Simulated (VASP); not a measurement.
# ZnGe2N2 (P-3m1) in VASP: relaxation of cell and atoms with PBE

Aim: the relaxation of cell and atoms of ZnGe2N2 with PBE.

Program: VASP 6.6.1. These are calculated values, not measurements. Logs are shortened: lines on timing, memory, paths and dates and some standing lists are left out, and cuts for length are marked.

## (1) The cell of the first run

Symmetry: P-3m1, No. 164, trigonal system. The conventional cell has a = 3.998 Å, b = 3.998 Å, c = 6.540 Å, α = 90.00°, β = 90.00°, γ = 120.00°. Zn (site symmetry -3m) has 6 Ge at 2.80 Å and 6 N at 3.32 Å within 3.7 Å. Ge (site symmetry 3m) has 4 N at 2.44 to 2.56 Å and 3 Zn at 2.80 Å within 3.2 Å. Within 3.4 Å of N (site symmetry 3m) lie 4 Ge at 2.44 to 2.56 Å and 3 N at 2.90 Å and 3 Zn at 3.32 Å.

The cell was generated, and may not be a known phase.

## (2) Relaxation of cell and atoms, PBE

Contents of INCAR:

```
ALGO     = Normal         # electronic algorithm
EDIFF    = 1E-7           # SCF threshold, eV
EDIFFG   = -0.04          # ionic threshold
ENCUT    = 1330           # plane-wave cutoff, eV
GGA      = PE             # functional
GGA_COMPAT= F            
IBRION   = 2              # ionic algorithm
ISIF     = 3              # what is computed and relaxed
ISMEAR   = 0              # smearing method
LASPH    = T              # aspherical terms in the spheres
LCHARG   = F              # write CHGCAR
LREAL    = F              # projectors in reciprocal space
LWAVE    = F              # write WAVECAR
NELM     = 120            # most SCF steps
NELMIN   = 4            
NSW      = 90             # ionic steps
PREC     = Accurate       # precision mode
SIGMA    = 0.1            # smearing width, eV
```

Contents of KPOINTS:

```
k-points
0
Gamma
  6 6 4
```

Contents of POSCAR:

```
ZnGe2N2
1.0
    3.9979020700      0.0000000000      0.0000000000
   -1.9989510300      3.4622847500      0.0000000000
    0.0000000000      0.0000000000      6.5396465100
Zn Ge N
1 2 2
Direct
    0.0000000000      0.0000000000      0.0000000000
    0.3333333300      0.6666666700      0.2436649900
    0.6666666700      0.3333333300      0.7563350100
    0.3333333300      0.6666666700      0.6347020300
    0.6666666700      0.3333333300      0.3652979700
```

Potentials or basis: VASP PAW PBE potentials, release 64 (Zn, Ge_d, N_h).

On the command line:

```
> cat potpaw_PBE.64/Zn/POTCAR potpaw_PBE.64/Ge_d/POTCAR potpaw_PBE.64/N_h/POTCAR > POTCAR
> mpirun -np 1 vasp_std > vasp.out
```

OUTCAR:

```text
EDIFF = 1E-7
   EDIFFG = -0.04
   ENCUT = 1330
   GGA = PE
   IBRION = 2
   ISIF = 3
   ISMEAR = 0
   LASPH = T
   LREAL = F
   NELM = 120
   NELMIN = 4
   NSW = 90
   PREC = Accurate

 ion  position               nearest neighbor table
   1  0.000  0.000  0.000-   2 2.80   3 2.80   2 2.80   3 2.80   3 2.80   2 2.80
   2  0.333  0.667  0.244-   1 2.80   1 2.80   1 2.80
   3  0.667  0.333  0.756-   1 2.80   1 2.80   1 2.80
   4  0.333  0.667  0.635-
   5  0.667  0.333  0.365-

  LATTYP: Found a hexagonal cell.
 ALAT       =     3.9979020700
 C/A-ratio  =     1.6357695600

  Lattice vectors:

 A1 = (   3.9979020700,   0.0000000000,   0.0000000000)
 A2 = (  -1.9989510300,   3.4622847500,   0.0000000000)
 A3 = (   0.0000000000,   0.0000000000,   6.5396465100)

Analysis of symmetry for initial positions (statically):
=====================================================================
 Subroutine PRICEL returns:
 Original cell was already a primitive cell.

 Routine SETGRP: Setting up the symmetry group for a
 hexagonal supercell.

 Subroutine GETGRP returns: Found 12 space group operations
 (whereof 12 operations were pure point group operations)
 out of a pool of 24 trial point group operations.

The static configuration has the point symmetry D_3d.

Analysis of symmetry for dynamics (positions and initial velocities):
=====================================================================
 Subroutine PRICEL returns:
 Original cell was already a primitive cell.

 Routine SETGRP: Setting up the symmetry group for a
 hexagonal supercell.

 Subroutine GETGRP returns: Found 12 space group operations
 (whereof 12 operations were pure point group operations)
 out of a pool of 24 trial point group operations.

The dynamic configuration has the point symmetry D_3d.

 Subroutine INISYM returns: Found 12 space group operations
 (whereof 12 operations are pure point group operations),
 and found     1 'primitive' translations

----------------------------------------------------------------------------------------

                                     Primitive cell

  volume of cell :      90.5210

  direct lattice vectors                    reciprocal lattice vectors
     3.997902070  0.000000000  0.000000000     0.250131189  0.144413309  0.000000000
    -1.998951030  3.462284750  0.000000000     0.000000000  0.288826619  0.000000000
     0.000000000  0.000000000  6.539646510     0.000000000  0.000000000  0.152913464

  length of vectors
     3.997902070  3.997902064  6.539646510     0.288826619  0.288826619  0.152913464

  position of ions in fractional coordinates (direct lattice)
     0.000000000  0.000000000  0.000000000
[... 82 lines left out ...]
   NELM   =    120;   NELMIN=  4; NELMDL= -5     # of ELM steps
   EDIFF  = 0.1E-06   stopping-criterion for ELM
   LREAL  =      F    real-space projection
   EDIFFG = -.4E-01   stopping-criterion for IOM
   NSW    =     90    number of steps for IOM
   IBRION =      2    ionic relax: 0-MD 1-quasi-New 2-CG
   NFREE  =      1    steps in history (QN), initial steepest desc. (CG)
   ISIF   =      3    stress and relaxation
   ISYM   =      2    0-nonsym 1-usesym 2-fastsym
   POTIM  = 0.5000    time-step for ionic-motion
   TEBEG  =    0.0;   TEEND  =   0.0 temperature during run
   PSTRESS=    0.0 pullay stress
   NELECT =      50.0000    total number of electrons
   NUPDOWN=      -1.0000    fix difference up-down
   EMIN   =  10.00;   EMAX   =-10.00  energy-range for DOS
   EFERMI =   0.00;   METHOD = LEGACY
   ISMEAR =     0;   SIGMA  =   0.10  broadening in eV -4-tet -1-fermi 0-gaus
   EFERMI_NEDOS =   21; number of points for ismear=-14 and -15
   IALGO  =     38    algorithm
   IMIX   =      4    mixing-type and parameters
     AMIX     =   0.40;   BMIX     =  1.00
     AMIX_MAG =   1.60;   BMIX_MAG =  1.00
  volume/ion in A,a.u.               =      18.10       122.17
  Fermi-wavevector in a.u.,A,eV,Ry     =   1.343224  2.538325 24.548320  1.804251
  Thomas-Fermi vector in A             =   2.471315
   LORBIT       =      0    0 simple, 1 ext, 2 COOP (PROOUT), +10 PAW based schemes
   GGA     = PE    functional components
   LHFCALC =     F    Hartree Fock is set to
   AEXX    =    0.0000 exact exchange contribution
   IVDW    =     0    specifies the selected vdW correction
   LEPSILON=     F    determine dielectric tensor
   LRPA    =     F    only Hartree local field effects (RPA)
 conjugate gradient relaxation of ions
 non-spin polarized calculation
 Gauss-broadening in eV      SIGMA  =   0.10
  energy-cutoff  :     1330.00
  volume of cell :       90.52
 maximum number of plane-waves:     10008
   NGX = 23   NGY = 23   NGZ = 39

--------------------------------------- Ionic step        1  -------------------------------------------

 number of electron      50.0000004 magnetization

 Free energy of the ion-electron system (eV)
  ---------------------------------------------------
  ext. energy  EPLUGINS =         0.00000000
  ---------------------------------------------------
  free energy    TOTEN  =       -20.45543138 eV

  energy without entropy =      -20.44569763  energy(sigma->0) =      -20.45056451

 E-fermi :   2.7014     XC(G=0):  -9.9543

 val. band max:        2.6885419194   @ k =   0.0000   0.3333   0.2500
 cond. band min:       2.7872491348   @ k =   0.1667   0.1667   0.0000
 fundamental gap:      0.0987072154
 Fermi energy:         2.7013958785

 k-point     1 :       0.0000    0.0000    0.0000
  band No.  band energies     occupation
      1     -21.9251      2.00000
      2     -21.9251      2.00000
      3     -21.9243      2.00000
      4     -21.9243      2.00000
      5     -21.9189      2.00000
      6     -21.9188      2.00000
[... 891 lines left out ...]
  FREE ENERGIE OF THE ION-ELECTRON SYSTEM (eV)
  ---------------------------------------------------
  free  energy   TOTEN  =       -23.0903270900 eV

  energy  without entropy=      -23.0761418190  energy(sigma->0) =      -23.08323445

[... ionic steps 4 to 29 ...]

--------------------------------------- Ionic step       30  -------------------------------------------

 number of electron      50.0000003 magnetization

------------------------ aborting loop because EDIFF is reached ----------------------------------------
[... 73 lines left out ...]
--------------------------------------- Ionic step       32  -------------------------------------------

 number of electron      50.0000005 magnetization

 Free energy of the ion-electron system (eV)
  ---------------------------------------------------
  ext. energy  EPLUGINS =         0.00000000
  ---------------------------------------------------
  free energy    TOTEN  =       -25.30682795 eV

  energy without entropy =      -25.30143218  energy(sigma->0) =      -25.30413007

 E-fermi :   4.7780     XC(G=0): -10.8033

 val. band max:        4.6555296057   @ k =   0.0000   0.0000   0.0000
 cond. band min:       4.7814088544   @ k =   0.1667   0.1667   0.0000
 fundamental gap:      0.1258792487
 Fermi energy:         4.7780305386

 k-point     1 :       0.0000    0.0000    0.0000
  band No.  band energies     occupation
      1     -20.1884      2.00000
      2     -20.1884      2.00000
      3     -20.1883      2.00000
      4     -20.1883      2.00000
      5     -20.1809      2.00000
      6     -20.1806      2.00000
[... 813 lines left out ...]
  FREE ENERGIE OF THE ION-ELECTRON SYSTEM (eV)
  ---------------------------------------------------
  free  energy   TOTEN  =       -25.3068279522 eV

  energy  without entropy=      -25.3014321850  energy(sigma->0) =      -25.30413007

 reached required accuracy - stopping structural energy minimisation
```

CONTCAR:

```text
ZnGe2N2
   1.00000000000000
     3.0491947701125990   -0.0000000011852261    0.0000000000000000
    -1.5245973822692420    2.6406801310254582    0.0000000000000000
     0.0000000000000000    0.0000000000000001    8.9796496348337804
  Zn              Ge              N
     1     2     2
Direct
     0.0000000000000000    0.0000000000000000    0.0000000000000000
     0.3333333300000021    0.6666666699999979    0.2599936339805300
     0.6666666699999979    0.3333333300000021    0.7400063660194699
     0.3333333300000021    0.6666666699999979    0.6608827899076324
     0.6666666699999979    0.3333333300000021    0.3391172100923671

  0.00000000E+00  0.00000000E+00  0.00000000E+00
  0.00000000E+00  0.00000000E+00  0.00000000E+00
  0.00000000E+00  0.00000000E+00  0.00000000E+00
  0.00000000E+00  0.00000000E+00  0.00000000E+00
  0.00000000E+00  0.00000000E+00  0.00000000E+00
```

Wall time 67 min (1 thread of AMD EPYC 9R45 (Zen 5), shared host); peak memory 0.68 GiB.

What came out:

```
Free energy                           : -25.3068 eV
Relaxed volume                        : 14.46 Å³/atom
Relaxed cell                          : a = 3.049 Å, b = 3.049 Å, c = 8.980 Å, α = 90.00°, β = 90.00°, γ = 120.00°
Space group after relaxing (to 0.1 Å) : P-3m1 (No. 164)
Energy gained by relaxing             : 970.3 meV/atom
Ionic steps                           : 32
Pressure after relaxing               : -0.2 GPa
Largest force after relaxing          : 0.030 eV/Å
Band gap on the k mesh                : zero (bands 25 and 26 overlap by 0.56 eV)
```

Forces in eV/Å, atoms in the order of the input:
```
Zn   0.000  0.000  0.000
Ge   0.000  0.000 -0.026
Ge   0.000  0.000  0.026
N    0.000  0.000  0.030
N    0.000  0.000 -0.030
```

Step by step:
```csv
step,energy change (eV),largest force (eV/Å),pressure (GPa),volume (Å³)
1,0.0000,2.8112,-16.23,90.52
2,-2.4500,2.6615,-3.85,68.55
3,-2.6349,2.2118,6.55,62.62
4,-3.2236,0.5733,8.85,62.83
5,-3.2904,0.6355,11.13,62.88
6,-3.6866,0.8003,-3.44,71.94
7,-3.6869,0.8020,-3.75,72.29
8,-3.8727,0.2679,-2.44,71.95
9,-3.9388,0.2925,-0.84,71.58
10,-3.9430,0.5098,-0.16,71.42
11,-3.9912,0.3924,-0.14,71.10
12,-4.0286,0.8863,0.95,70.51
13,-3.9979,2.1942,7.07,68.88
14,-4.0397,1.2612,2.14,70.09
15,-4.0663,1.3082,2.01,70.23
16,-4.1608,1.4495,1.76,70.60
17,-4.3223,1.2565,2.21,71.14
18,-4.0245,0.8184,6.62,71.40
19,-4.3631,1.0326,2.36,71.25
20,-4.4224,0.7196,0.13,72.19
21,-4.4653,0.8756,-3.42,73.86
22,-4.5244,0.7909,-3.25,73.34
23,-4.6752,0.5403,-2.37,71.77
24,-4.8052,0.1097,1.00,68.66
25,-4.8054,0.1167,0.87,68.76
26,-4.8186,0.1171,0.47,69.25
27,-4.8323,0.3223,-0.30,70.37
28,-4.8426,0.1653,0.39,70.58
29,-4.8462,0.0526,1.28,70.82
30,-4.8506,0.1049,0.25,72.01
31,-4.8507,0.1143,0.08,72.22
32,-4.8514,0.0297,-0.24,72.30
```

Final structure:
```xyz
5
Lattice="3.0492 0.0000 0.0000 -1.5246 2.6407 0.0000 0.0000 0.0000 8.9796" Properties=species:S:1:pos:R:3 pbc="T T T"
Zn    0.0000    0.0000    0.0000
Ge    0.0000    1.7605    2.3347
Ge    1.5246    0.8802    6.6450
N     0.0000    1.7605    5.9345
N     1.5246    0.8802    3.0452
```

Levels at points of the mesh, in eV from the Fermi level:
```
           k point  band 23  band 24  band 25  band 26  band 27  band 28
(0.00, 0.00, 0.00)    -2.30    -2.30    -0.12     0.77     2.99     6.04
(0.50, 0.00, 0.00)    -3.12    -2.22    -1.60     0.64     0.78     2.98
(0.00, 0.00, 0.50)    -2.30    -2.30    -1.42     1.47     3.08     5.70
(0.50, 0.00, 0.50)    -3.41    -2.25    -1.88     0.92     1.02     2.85
```

Caveat: the volume moved by over 15 % at a fixed basis, so the end points are rough.

The gap in the log of VASP goes by the Fermi energy; the results here count the filled bands.